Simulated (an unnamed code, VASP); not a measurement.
# Ti: VASP beside the unnamed code

```
Ti
1.0
     2.88978    0.00000    0.00000
    -1.44489    2.50262    0.00000
     0.00000    0.00000    4.58446
Ti
2
Cartesian
  1.4449 0.8342 3.4383
  0.0000 1.6684 1.1461
```

Alike in both runs: task single point; functional HSE06; k mesh 5 × 5 × 3; occupations fermi-dirac, width 0.05 eV; no spin polarisation.

|  | VASP | unnamed code |
| --- | --- | --- |
| version | VASP 6.6.1 | unnamed code |
| potentials or method | VASP PAW PBE potentials, release 64 (Ti_sv) | unnamed-code PAW |
| plane-wave cutoff (eV) | 520 | 420 |
| valence electrons in the cell | 24 | 24 |

VASP gave:

* gap on the k mesh at the Fermi level (eV): none
* pressure (GPa): 3.7
* traceless stress, the component that is largest in VASP (GPa): -3.01

Problem. Which values does the unnamed code return?

Solution. gap on the k mesh at the Fermi level (eV): none; pressure (GPa): 4.3; traceless stress, the component that is largest in VASP (GPa): -3.05.

A gap of «none» marks a metal or a gap that the smearing closes.

The k mesh is coarse, so the values compare programs but aren't converged.

Run times:

- unnamed code: 10 s of wall time on 2 threads of an AMD EPYC 7B13 (Zen 3), started by `dft run input.yaml --threads 2 --pin off --max-ram 5632MiB --backend cpu --events-out ev --progress --plain --runs-dir out`.

Each run was timed once on a shared host, so it is rough. A run may also have computed things that aren't shown. The unnamed code was a development build.
